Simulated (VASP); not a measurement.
Here is a VASP 6.6.1 calculation.

The input INCAR:

```
SYSTEM = W
ALGO = Normal
DIPOL = 0.5 0.5 0.500
EDIFF = 1E-6
ENCUT = 400
GGA = PE
GGA_COMPAT = .False.
IDIPOL = 3
ISIF = 2
ISMEAR = 0
LASPH = .True.
LCHARG = .False.
LDIPOL = .True.
LREAL = .False.
LWAVE = .False.
NBANDS = 21
NELM = 120
NELMDL = -8
PREC = Accurate
SIGMA = 0.1
```

The input KPOINTS:

```
k-points
0
Gamma
  7 7 1
  0 0 0
```

File POSCAR:

```
W
1.0
    2.7407019351      0.0000000000      0.0000000000
   -0.9135673117      2.5839585647      0.0000000000
    0.0000000000      0.0000000000     18.2377737594
W
2
Direct
    0.0000000000      0.0000000000      0.4386500296
    0.5000000000      0.5000000000      0.5613499704
```

Potentials or basis: VASP PAW PBE potentials, release 64 (W_sv).

Launch:

```bash
$ cat potpaw_PBE.64/W_sv/POTCAR > POTCAR
$ mpirun -np 1 vasp_std > vasp.out
```

Task: Estimate the band gap on the k mesh.

Result: Zero (bands 14 and 15 overlap by 1.44 eV).

Task: Estimate the largest force.

Result: 0.854 eV/Å.

Forces in eV/Å, atoms in the order of the input:
```
W    0.000  0.000  0.854
W    0.000  0.000 -0.854
```

Caveat: spin-orbit coupling is left out, which moves the levels of the heavy elements.

The PBE single point behind this (2 atoms in its input) needed 57 s (wall time) on one MPI rank of Intel Xeon (Emerald Rapids). The host was shared with other jobs.
